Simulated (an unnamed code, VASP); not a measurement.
# One calculation of SiNi3, two programs

The input INCAR:

```
PREC = Accurate ; ENCUT = 520
EDIFF = 1E-6 ; ISMEAR = -1
SIGMA = 0.05 ; LREAL = False
LASPH = True ; NELM = 150
ALGO = Fast ; ISIF = 2
LWAVE = False ; LCHARG = False
ISPIN = 2 ; MAGMOM = 1 1 1 0
LORBIT = 11 ; LMAXMIX = 4
GGA = B5 ; ALDAX = 1.0
AGGAX = 1.0 ; AGGAC = 1.0
ALDAC = 0.0 ; NBANDS = 29
```

File KPOINTS:

```
Automatic mesh
0
Gamma
  8 8 8
```

The input POSCAR:

```
SiNi3
1.0
    3.5420000000      0.0000000000      0.0000000000
    0.0000000000      3.5420000000      0.0000000000
    0.0000000000      0.0000000000      3.5420000000
Ni Si
3 1
Direct
    0.5000000000      0.5000000000      0.0000000000
    0.5000000000      0.0000000000      0.5000000000
    0.0000000000      0.5000000000      0.5000000000
    0.0000000000      0.0000000000      0.0000000000
```

Contents of input.yaml:

```yaml
crystal:
  lattice:
    - [3.542, 0.0, 0.0]
    - [0.0, 3.542, 0.0]
    - [0.0, 0.0, 3.542]
  atoms:
    - { symbol: Ni, position: [0.5, 0.5, 0.0], spin: 1.0 }
    - { symbol: Ni, position: [0.5, 0.0, 0.5], spin: 1.0 }
    - { symbol: Ni, position: [0.0, 0.5, 0.5], spin: 1.0 }
    - { symbol: Si, position: [0.0, 0.0, 0.0] }
hamiltonian:
  xc: blyp
  pseudopotentials: { kind: paw }
magnetization:
  spin_polarized: true
kpoints:
  mp_grid: { grid: [8, 8, 8] }
  band_path:
    path:
      - [[0.0, 0.0, 0.0], [0.0, 0.5, 0.0], [0.5, 0.5, 0.0], [0.0, 0.0, 0.0], [0.5, 0.5, 0.5], [0.0, 0.5, 0.0]]
      - [[0.5, 0.5, 0.0], [0.5, 0.5, 0.5]]
    npoints: 14
scf:
  occupations: { method: fermi_dirac, width: 0.05 }
  n_extra_bands: 10
output:
  forces: true
  stress: true
  eigenvalues: true
  fatbands: true
  write_density: true
  write_potential: true
  elf: true
  volumetric_format: npy
```

Alike in both runs: functional BLYP; k mesh 8 × 8 × 8; occupations fermi-dirac, width 0.05 eV; collinear spin.

|  | VASP | unnamed code |
| --- | --- | --- |
| version | VASP 6.6.1 | unnamed code |
| potentials or method | VASP PAW PBE potentials, release 64 (Ni, Si) | unnamed-code PAW |
| plane-wave cutoff (eV) | 520 | 420 |
| valence electrons in the cell | 34 | 58 |
| task | single point | band structure |

|  | VASP | unnamed code | unnamed code less VASP |
| --- | --- | --- | --- |
| gap on the k mesh at the Fermi level (eV) | none | none | - |
| pressure (GPa) | 3.8 | 3.4 | -0.41 |
| net moment per atom (μB) | 0.00 | 0.00 | 0.000 |

VASP's potentials were made for PBE, not for BLYP. A gap of «none» marks a metal or a gap that the smearing closes. VASP's potentials hold 34 valence electrons a cell and the unnamed code's 58, so a difference there can come from the potentials and not from the codes.

Time and hardware:

- unnamed code: 15 s of wall time on 1 thread of an Intel Xeon at 2.3 GHz, started by `dft run input.yaml --threads 1 --pin off --max-ram 3584MiB --backend cpu --events-out ev --progress --plain --runs-dir out`.

Each run was timed once on a host shared with other jobs, which can slow it. A time includes anything else that the run computed. The unnamed code was a development build.
